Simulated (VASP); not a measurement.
# NaH4Pt (P1) in VASP: a series of runs

Runs on NaH4Pt. Level: LDA. Tasks: single point.

Everything below comes from runs of VASP 6.6.1. Logs are shortened: lines on timing, memory, paths and dates and some standing lists are left out, and cuts for length are marked.

## Step 1: The cell of the first run

The typed cell holds 6 atoms: a = 5.138 Å, b = 5.147 Å, c = 5.008 Å, α = 119.87°, β = 116.80°, γ = 94.54°.

## Step 2: Single point, LDA, non-collinear spin, zero start, spin-orbit coupling

INCAR reads:

```
  PREC = Accurate
  ENCUT = 520
  EDIFF = 1E-7
  ISMEAR = -1
  SIGMA = 0.05
  LREAL = F
  LASPH = T
  NELM = 150
  ALGO = Normal
  ISIF = 2
  LWAVE = F
  LCHARG = T
  MAGMOM = 0 0 0 0 0 0 0 0 0 0 0 0 0 0 0 0 0 0
  LORBIT = 11
  LSORBIT = T
  GGA_COMPAT = F
  LORBMOM = T
  LMAXMIX = 4
  LVHAR = T
  NBANDS = 37
```

KPOINTS reads:

```
regular mesh
0
Gamma
  4 4 4
```

POSCAR reads:

```
NaH4Pt
1.0
   -2.6151860000      2.7216300000      3.4864440000
    2.6112990000     -2.7339240000      3.4929590000
    2.4755340000      2.5942720000     -3.4959710000
H Pt Na
4 1 1
Direct
    0.1566060889      0.2548403894      0.3803064702
    0.1785181748      0.7654267005     -0.0780141764
    0.6956771074      0.6824656496      0.4487642518
    0.7398043879      0.1641395985      0.9352933584
    0.0075684824      0.9914072992      0.9581052412
    0.2771118570      0.7734902998      0.5404432346
```

Potentials or basis: VASP PAW LDA potentials, release 64 (H, Pt, Na_pv).

Command:

```bash
> cat potpaw_LDA.64/H/POTCAR potpaw_LDA.64/Pt/POTCAR potpaw_LDA.64/Na_pv/POTCAR > POTCAR
> mpirun -np 1 vasp_ncl > vasp.out
```

OUTCAR:

```text
PREC = Accurate
   ENCUT = 520
   EDIFF = 1E-7
   ISMEAR = -1
   LREAL = F
   LASPH = T
   NELM = 150
   ISIF = 2
   LORBIT = 11
   LSORBIT = T

 ion  position               nearest neighbor table
   1  0.157  0.255  0.380-   5 1.55
   2  0.179  0.765  0.922-   5 1.50
   3  0.696  0.682  0.449-   5 1.86
   4  0.740  0.164  0.935-   5 1.69
   5  0.008  0.991  0.958-   2 1.50   1 1.55   4 1.69   3 1.86   6 2.84   6 3.10
   6  0.277  0.773  0.540-   5 2.84   5 3.10

  LATTYP: Found a triclinic cell.
 ALAT       =     5.0887505071
 B/A-ratio  =     0.9807882401
 C/A-ratio  =     0.9841367647
 COS(alpha) =     0.0255660066
 COS(beta)  =     0.4803239598
 COS(gamma) =     0.4804252251

  Lattice vectors:

 A1 = (  -5.0868330000,   0.1396520000,   0.0030120000)
 A2 = (  -2.4716470000,  -2.5819780000,  -3.4834320000)
 A3 = (  -2.4755340000,  -2.5942720000,   3.4959710000)

Analysis of symmetry for initial positions (statically):
=====================================================================
 Subroutine PRICEL returns:
 Original cell was already a primitive cell.

 Routine SETGRP: Setting up the symmetry group for a
 triclinic supercell.

 Subroutine GETGRP returns: Found  1 space group operations
 (whereof  1 operations were pure point group operations)
 out of a pool of  2 trial point group operations.

The static configuration has the point symmetry C_1 .

Analysis of symmetry for dynamics (positions and initial velocities):
=====================================================================
 Subroutine PRICEL returns:
 Original cell was already a primitive cell.

 Routine SETGRP: Setting up the symmetry group for a
 triclinic supercell.

 Subroutine GETGRP returns: Found  1 space group operations
 (whereof  1 operations were pure point group operations)
 out of a pool of  2 trial point group operations.

The dynamic configuration has the point symmetry C_1 .

Analysis of structural, dynamic, and magnetic symmetry:
=====================================================================
 Subroutine PRICEL returns:
 Original cell was already a primitive cell.

 Routine SETGRP: Setting up the symmetry group for a
 triclinic supercell.

 Subroutine GETGRP returns: Found  1 space group operations
 (whereof  1 operations were pure point group operations)
 out of a pool of  2 trial point group operations.

The overall configuration has the point symmetry C_1 .

 Subroutine INISYM returns: Found  1 space group operations
 (whereof  1 operations are pure point group operations),
[... 1065 lines left out ...]

 orbital moment (x)

 # of ion     p       d       tot
 ----------------------------------------
  1         0.000   0.000   0.000
  2        -0.000   0.000  -0.000
  3        -0.000   0.000  -0.000
  4        -0.000   0.000  -0.000
  5         0.000  -0.000  -0.000
  6         0.000   0.000   0.000
 ----------------------------------------
            0.000  -0.000  -0.000

 orbital moment (y)

 # of ion     p       d       tot
 ----------------------------------------
  1        -0.000   0.000  -0.000
  2         0.000   0.000   0.000
  3        -0.000   0.000  -0.000
  4         0.000   0.000   0.000
  5        -0.000   0.000   0.000
  6        -0.000   0.000  -0.000
 ----------------------------------------
           -0.000   0.000   0.000

 orbital moment (z)

 # of ion     p       d       tot
 ----------------------------------------
  1         0.000   0.000   0.000
  2        -0.000   0.000  -0.000
  3         0.000   0.000   0.000
  4         0.000   0.000   0.000
  5        -0.000  -0.000  -0.000
  6         0.000   0.000   0.000
 ----------------------------------------
           -0.000  -0.000  -0.000

 Spin-Orbit-Coupling matrix elements

 Ion:    1  E_soc:      0.0000001
 l=   1
     0.0000000     0.0000000     0.0000001
     0.0000000     0.0000000    -0.0000001
     0.0000001    -0.0000001     0.0000000
 l=   2
     0.0000000     0.0000000     0.0000000     0.0000000     0.0000000
     0.0000000     0.0000000     0.0000000     0.0000000     0.0000000
     0.0000000     0.0000000     0.0000000     0.0000000     0.0000000
     0.0000000     0.0000000     0.0000000     0.0000000     0.0000000
     0.0000000     0.0000000     0.0000000     0.0000000     0.0000000
 l=   3
     0.0000000     0.0000000     0.0000000     0.0000000     0.0000000     0.0000000     0.0000000
     0.0000000     0.0000000     0.0000000     0.0000000     0.0000000     0.0000000     0.0000000
     0.0000000     0.0000000     0.0000000     0.0000000     0.0000000     0.0000000     0.0000000
     0.0000000     0.0000000     0.0000000     0.0000000     0.0000000     0.0000000     0.0000000
[... 89 lines left out ...]
 l=   2
     0.0000000     0.0000000     0.0000000     0.0000000     0.0000000
     0.0000000     0.0000000     0.0000000     0.0000000     0.0000000
     0.0000000     0.0000000     0.0000000     0.0000000     0.0000000
     0.0000000     0.0000000     0.0000000     0.0000000     0.0000000
     0.0000000     0.0000000     0.0000000     0.0000000     0.0000000
 l=   3
     0.0000000     0.0000000     0.0000000     0.0000000     0.0000000     0.0000000     0.0000000
     0.0000000     0.0000000     0.0000000     0.0000000     0.0000000     0.0000000     0.0000000
     0.0000000     0.0000000     0.0000000     0.0000000     0.0000000     0.0000000     0.0000000
     0.0000000     0.0000000     0.0000000     0.0000000     0.0000000     0.0000000     0.0000000
     0.0000000     0.0000000     0.0000000     0.0000000     0.0000000     0.0000000     0.0000000
     0.0000000     0.0000000     0.0000000     0.0000000     0.0000000     0.0000000     0.0000000
     0.0000000     0.0000000     0.0000000     0.0000000     0.0000000     0.0000000     0.0000000

 total charge

# of ion       s       p       d       tot
------------------------------------------
    1        0.523   0.027   0.000   0.550
    2        0.563   0.033   0.000   0.596
    3        0.433   0.008   0.000   0.441
    4        0.496   0.015   0.000   0.511
    5        0.812   0.662   8.141   9.615
    6        0.061   5.983   0.000   6.044
--------------------------------------------------
tot          2.888   6.728   8.141  17.758

 magnetization (x)

# of ion       s       p       d       tot
------------------------------------------
    1       -0.000   0.000   0.000  -0.000
    2       -0.000  -0.000   0.000  -0.000
    3       -0.000  -0.000   0.000  -0.000
    4       -0.000  -0.000   0.000  -0.000
    5       -0.000  -0.000  -0.000  -0.000
    6       -0.000  -0.000   0.000  -0.000
--------------------------------------------------
tot         -0.000  -0.000  -0.000  -0.000

 magnetization (y)

# of ion       s       p       d       tot
------------------------------------------
    1       -0.000  -0.000   0.000  -0.000
    2        0.000   0.000   0.000   0.000
    3        0.000  -0.000   0.000   0.000
    4        0.000  -0.000   0.000   0.000
    5        0.000   0.000   0.000   0.000
    6       -0.000  -0.000   0.000  -0.000
--------------------------------------------------
tot          0.000   0.000   0.000   0.000

 magnetization (z)

# of ion       s       p       d       tot
------------------------------------------
    1        0.000   0.000   0.000   0.000
    2       -0.000  -0.000   0.000  -0.000
    3       -0.000   0.000   0.000  -0.000
    4       -0.000   0.000   0.000  -0.000
    5        0.000  -0.000  -0.000  -0.000
    6        0.000  -0.000   0.000  -0.000
--------------------------------------------------
tot         -0.000  -0.000  -0.000  -0.000
```

Run time: 4.9 min. Hardware: 1 thread of Intel Xeon 6975P-C (Granite Rapids), shared host; peak memory 0.58 GiB.

Results:

| Item | Value |
| --- | --- |
| Free energy | -21.4377 eV |
| Pressure | -0.6 GPa |
| Largest force | 3.223 eV/Å |
| Net moment | 0.00 μB per cell |
| Valence electrons inside the program's atomic spheres | H 0.55, 0.60, 0.44, 0.51; Pt 9.62; Na 6.04 |

Forces on the atoms (eV/Å):
```
H    0.814  0.249 -0.315
H   -2.104  1.518 -0.401
H    0.991  1.286  0.165
H   -0.031  0.408  0.153
Pt   0.695 -3.141  0.192
Na  -0.365 -0.320  0.206
```

Moments on the atoms (μB; x, y, z):
```
H   0.00 0.00 0.00
H   0.00 0.00 0.00
H   0.00 0.00 0.00
H   0.00 0.00 0.00
Pt  0.00 0.00 0.00
Na  0.00 0.00 0.00
```

Caveat: the k points lie up to 0.38 Å⁻¹ apart; forces of over 1 eV/Å act on the atoms, so gaps and moduli don't describe the material at rest.

## Step 3: Single point, LDA, non-collinear spin, zero start, spin-orbit coupling

INCAR reads:

```
SYSTEM = NaH4Pt
PREC = Accurate
ENCUT = 520
EDIFF = 1E-6
ISMEAR = -1
SIGMA = 0.05
LREAL = .False.
LASPH = .True.
NELM = 150
ALGO = Normal
ISIF = 2
LWAVE = .False.
LCHARG = .True.
MAGMOM = 0 0 0 0 0 0 0 0 0 0 0 0 0 0 0 0 0 0
LORBIT = 11
LSORBIT = .True.
GGA_COMPAT = .False.
LORBMOM = .True.
LMAXMIX = 4
LVHAR = .True.
NBANDS = 37
```

KPOINTS reads:

```
regular mesh
0
Gamma
  4 4 4
  0 0 0
```

POSCAR reads:

```
NaH4Pt
1.0
   -2.6151860000      2.7216300000      3.4864440000
    2.6112990000     -2.7339240000      3.4929590000
    2.4755340000      2.5942720000     -3.4959710000
H Pt Na
4 1 1
Direct
    0.1054171505      0.3028497738      0.3595701552
    0.1641815151      0.6646556335     -0.1991608239
    0.6496405772      0.6012026266      0.3990961647
    0.7684122056      0.1521309327      0.9496134935
    0.0077572902      0.9918666322      0.9581271806
    0.2791465568      0.7759960122      0.5480294581
```

Potentials or basis: VASP PAW LDA potentials, release 64 (H, Pt, Na_pv).

Command:

```bash
> cat potpaw_LDA.64/H/POTCAR potpaw_LDA.64/Pt/POTCAR potpaw_LDA.64/Na_pv/POTCAR > POTCAR
> mpirun -np 1 vasp_ncl > vasp.out
```

OUTCAR:

```text
SYSTEM = NaH4Pt
   PREC = Accurate
   ENCUT = 520
   EDIFF = 1E-6
   ISMEAR = -1
   LREAL = .False.
   LASPH = .True.
   NELM = 150
   ISIF = 2
   LORBIT = 11
   LSORBIT = .True.

 ion  position               nearest neighbor table
   1  0.105  0.303  0.360-   5 1.62
   2  0.164  0.665  0.801-   5 1.89
   3  0.650  0.601  0.399-   5 2.10
   4  0.768  0.152  0.950-   5 1.53
   5  0.008  0.992  0.958-   4 1.53   1 1.62   2 1.89   3 2.10   6 2.82   6 3.10
   6  0.279  0.776  0.548-   5 2.82   5 3.10

  LATTYP: Found a triclinic cell.
 ALAT       =     5.0887505071
 B/A-ratio  =     0.9807882401
 C/A-ratio  =     0.9841367647
 COS(alpha) =     0.0255660066
 COS(beta)  =     0.4803239598
 COS(gamma) =     0.4804252251

  Lattice vectors:

 A1 = (  -5.0868330000,   0.1396520000,   0.0030120000)
 A2 = (  -2.4716470000,  -2.5819780000,  -3.4834320000)
 A3 = (  -2.4755340000,  -2.5942720000,   3.4959710000)

Analysis of symmetry for initial positions (statically):
=====================================================================
 Subroutine PRICEL returns:
 Original cell was already a primitive cell.

 Routine SETGRP: Setting up the symmetry group for a
 triclinic supercell.

 Subroutine GETGRP returns: Found  1 space group operations
 (whereof  1 operations were pure point group operations)
 out of a pool of  2 trial point group operations.

The static configuration has the point symmetry C_1 .

Analysis of symmetry for dynamics (positions and initial velocities):
=====================================================================
 Subroutine PRICEL returns:
 Original cell was already a primitive cell.

 Routine SETGRP: Setting up the symmetry group for a
 triclinic supercell.

 Subroutine GETGRP returns: Found  1 space group operations
 (whereof  1 operations were pure point group operations)
 out of a pool of  2 trial point group operations.

The dynamic configuration has the point symmetry C_1 .

Analysis of structural, dynamic, and magnetic symmetry:
=====================================================================
 Subroutine PRICEL returns:
 Original cell was already a primitive cell.

 Routine SETGRP: Setting up the symmetry group for a
 triclinic supercell.

 Subroutine GETGRP returns: Found  1 space group operations
 (whereof  1 operations were pure point group operations)
 out of a pool of  2 trial point group operations.

The overall configuration has the point symmetry C_1 .

 Subroutine INISYM returns: Found  1 space group operations
 (whereof  1 operations are pure point group operations),
 and found     1 'primitive' translations

----------------------------------------------------------------------------------------

                                     Primitive cell

  volume of cell :      94.2970

  direct lattice vectors                    reciprocal lattice vectors
    -2.615186000  2.721630000  3.486444000     0.005260330  0.188510402  0.143613715
     2.611299000 -2.733924000  3.492959000     0.196819885  0.005427572  0.143397905
     2.475534000  2.594272000 -3.495971000     0.201896307  0.193419582  0.000453144
[... 1033 lines left out ...]
  volume of cell :       94.30
      direct lattice vectors                 reciprocal lattice vectors
    -2.615186000  2.721630000  3.486444000     0.005260330  0.188510402  0.143613715
     2.611299000 -2.733924000  3.492959000     0.196819885  0.005427572  0.143397905
     2.475534000  2.594272000 -3.495971000     0.201896307  0.193419582  0.000453144

 POSITION                                       TOTAL-FORCE (eV/Angst)
 -----------------------------------------------------------------------------------
      1.40527      0.39176      0.16833        -0.605915     -0.121310     -0.322975
      3.28875      0.70732      0.09431         1.653938     -0.670988     -0.540876
      0.85897      1.15980      2.96968         1.374717      1.263111      0.416792
      0.73852      4.13898     -0.10941         0.764039     -0.761622      0.049472
      4.94165     -0.20493      0.14201        -2.731174      0.818047     -0.733478
      2.65300      0.05996      1.76786        -0.455605     -0.527239      1.131066
 -----------------------------------------------------------------------------------
    total drift:                               -0.000040      0.000552      0.000149

  FREE ENERGIE OF THE ION-ELECTRON SYSTEM (eV)
  ---------------------------------------------------
  free  energy   TOTEN  =       -20.9132400049 eV

  energy  without entropy=      -20.8965881172  energy(sigma->0) =      -20.90491406

 orbital moment (x)

 # of ion     p       d       tot
 ----------------------------------------
  1        -0.000   0.000  -0.000
  2         0.000   0.000   0.000
  3        -0.000   0.000  -0.000
  4        -0.000   0.000  -0.000
  5        -0.000  -0.000  -0.000
  6        -0.000   0.000  -0.000
 ----------------------------------------
           -0.000  -0.000  -0.000

 orbital moment (y)

 # of ion     p       d       tot
 ----------------------------------------
  1         0.000   0.000   0.000
  2         0.000   0.000   0.000
  3         0.000   0.000   0.000
  4         0.000   0.000   0.000
  5         0.000   0.000   0.000
  6         0.000   0.000   0.000
 ----------------------------------------
            0.000   0.000   0.000

 orbital moment (z)

 # of ion     p       d       tot
 ----------------------------------------
  1         0.000   0.000   0.000
  2        -0.000   0.000  -0.000
  3         0.000   0.000   0.000
  4        -0.000   0.000  -0.000
  5         0.000   0.000   0.000
  6        -0.000   0.000  -0.000
 ----------------------------------------
            0.000   0.000   0.000

 Spin-Orbit-Coupling matrix elements

 Ion:    1  E_soc:      0.0000001
 l=   1
     0.0000000     0.0000000     0.0000001
     0.0000000     0.0000000    -0.0000000
     0.0000001    -0.0000000     0.0000000
 l=   2
     0.0000000     0.0000000     0.0000000     0.0000000     0.0000000
     0.0000000     0.0000000     0.0000000     0.0000000     0.0000000
     0.0000000     0.0000000     0.0000000     0.0000000     0.0000000
     0.0000000     0.0000000     0.0000000     0.0000000     0.0000000
     0.0000000     0.0000000     0.0000000     0.0000000     0.0000000
 l=   3
     0.0000000     0.0000000     0.0000000     0.0000000     0.0000000     0.0000000     0.0000000
     0.0000000     0.0000000     0.0000000     0.0000000     0.0000000     0.0000000     0.0000000
     0.0000000     0.0000000     0.0000000     0.0000000     0.0000000     0.0000000     0.0000000
     0.0000000     0.0000000     0.0000000     0.0000000     0.0000000     0.0000000     0.0000000
[... 89 lines left out ...]
 l=   2
     0.0000000     0.0000000     0.0000000     0.0000000     0.0000000
     0.0000000     0.0000000     0.0000000     0.0000000     0.0000000
     0.0000000     0.0000000     0.0000000     0.0000000     0.0000000
     0.0000000     0.0000000     0.0000000     0.0000000     0.0000000
     0.0000000     0.0000000     0.0000000     0.0000000     0.0000000
 l=   3
     0.0000000     0.0000000     0.0000000     0.0000000     0.0000000     0.0000000     0.0000000
     0.0000000     0.0000000     0.0000000     0.0000000     0.0000000     0.0000000     0.0000000
     0.0000000     0.0000000     0.0000000     0.0000000     0.0000000     0.0000000     0.0000000
     0.0000000     0.0000000     0.0000000     0.0000000     0.0000000     0.0000000     0.0000000
     0.0000000     0.0000000     0.0000000     0.0000000     0.0000000     0.0000000     0.0000000
     0.0000000     0.0000000     0.0000000     0.0000000     0.0000000     0.0000000     0.0000000
     0.0000000     0.0000000     0.0000000     0.0000000     0.0000000     0.0000000     0.0000000

 total charge

# of ion       s       p       d       tot
------------------------------------------
    1        0.498   0.024   0.000   0.522
    2        0.469   0.008   0.000   0.477
    3        0.388   0.004   0.000   0.392
    4        0.533   0.031   0.000   0.564
    5        0.749   0.508   8.143   9.400
    6        0.073   5.995   0.000   6.068
--------------------------------------------------
tot          2.710   6.570   8.143  17.422

 magnetization (x)

# of ion       s       p       d       tot
------------------------------------------
    1        0.000   0.000   0.000   0.000
    2        0.000  -0.000   0.000   0.000
    3       -0.000   0.000   0.000  -0.000
    4       -0.000   0.000   0.000  -0.000
    5        0.000   0.000  -0.000  -0.000
    6       -0.000  -0.000   0.000  -0.000
--------------------------------------------------
tot          0.000   0.000  -0.000  -0.000

 magnetization (y)

# of ion       s       p       d       tot
------------------------------------------
    1        0.000   0.000   0.000   0.000
    2       -0.000   0.000   0.000  -0.000
    3        0.000   0.000   0.000   0.000
    4        0.000   0.000   0.000   0.000
    5        0.000   0.000  -0.000   0.000
    6       -0.000  -0.000   0.000  -0.000
--------------------------------------------------
tot          0.000   0.000  -0.000   0.000

 magnetization (z)

# of ion       s       p       d       tot
------------------------------------------
    1        0.000   0.000   0.000   0.000
    2        0.000   0.000   0.000   0.000
    3       -0.000  -0.000   0.000  -0.000
    4       -0.000   0.000   0.000  -0.000
    5        0.000  -0.000   0.000   0.000
    6       -0.000   0.000   0.000   0.000
--------------------------------------------------
tot         -0.000  -0.000   0.000   0.000
```

Run time: 4.9 min. Hardware: 1 thread of Intel Xeon 6975P-C (Granite Rapids), shared host; peak memory 0.58 GiB.

What came out:

```yaml
Free_energy: -20.9132 eV
Pressure: -4.3 GPa
Largest_force: 2.944 eV/Å
Net_moment: 0.00 μB per cell
Valence_electrons_inside_the_program's_atomic_spheres: H 0.52, 0.48, 0.39, 0.56; Pt 9.40; Na 6.07
```

Forces in eV/Å, atoms in the order of the input:
```
H   -0.606 -0.121 -0.323
H    1.654 -0.671 -0.541
H    1.375  1.263  0.417
H    0.764 -0.762  0.049
Pt  -2.731  0.818 -0.733
Na  -0.456 -0.527  1.131
```

Moments on the atoms (μB; x, y, z):
```
H   0.00 0.00 0.00
H   0.00 0.00 0.00
H   0.00 0.00 0.00
H   0.00 0.00 0.00
Pt  0.00 0.00 0.00
Na  0.00 0.00 0.00
```

Caveat: the k points lie up to 0.38 Å⁻¹ apart; forces of over 1 eV/Å act on the atoms, so gaps and moduli don't describe the material at rest.
